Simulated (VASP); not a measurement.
Wanted: the native input for a VASP 6.6.1 run.

| Quantity | Value |
| --- | --- |
| Task | single point |
| Functional | PBE |
| Potentials or basis | VASP PAW PBE potentials, release 64 (Pb_d, Te) |
| Cutoff | 520 eV |
| k mesh | 11 × 11 × 11 |
| Occupations | fermi-dirac, width 0.1 eV |
| Spin | no spin polarisation |
| Dipole correction | no |
| Further INCAR settings | ALGO = Normal; EDIFF = 1e-06; NBANDS = 17 |

The structure of TePb (zincblende type) lies in POSCAR:

```
TePb
1.0
    0.0000000000      3.4134276877      3.4134276877
    3.4134276877      0.0000000000      3.4134276877
    3.4134276877      3.4134276877      0.0000000000
Pb Te
1 1
Direct
    0.0000000000      0.0000000000      0.0000000000
    0.2500000000      0.2500000000      0.2500000000
```

These files were run (other wordings do the same):

INCAR

```
SYSTEM = TePb
PREC     = Accurate       ! precision mode
ENCUT    = 520            ! plane-wave cutoff, eV
EDIFF    = 1E-6           ! SCF threshold, eV
ISMEAR   = -1             ! smearing method
SIGMA    = 0.1            ! smearing width, eV
LREAL    = .FALSE.        ! projectors in reciprocal space
LASPH    = .TRUE.         ! aspherical terms in the spheres
NELM     = 80             ! most SCF steps
ALGO     = Normal         ! electronic algorithm
ISIF     = 2              ! what is computed and relaxed
LWAVE    = .FALSE.        ! write WAVECAR
LCHARG   = .FALSE.        ! write CHGCAR
GGA      = PE             ! functional
NBANDS   = 17             ! bands
```

KPOINTS

```
Automatic mesh
0
G
  11 11 11
  0 0 0
```

Potentials or basis: VASP PAW PBE potentials, release 64 (Pb_d, Te).

Launch:

```bash
$ cat potpaw_PBE.64/Pb_d/POTCAR potpaw_PBE.64/Te/POTCAR > POTCAR
$ mpirun -np 1 vasp_std > vasp.out
```

Results of the run:

The pressure is 8.1 GPa and the band gap on the k mesh is 0.15 eV (least direct gap 1.01 eV).

Caveat: the cell stands under pressure; spin-orbit coupling is left out, which moves the levels of the heavy elements; an odd mesh through Γ misses points on the zone boundary, where band edges can lie.

It took 65 s on 1 thread of Intel(R) Xeon(R) Platinum 8259CL CPU @ 2.50GHz (Skylake/Cascade Lake) (shared host), peak memory 0.24 GiB.
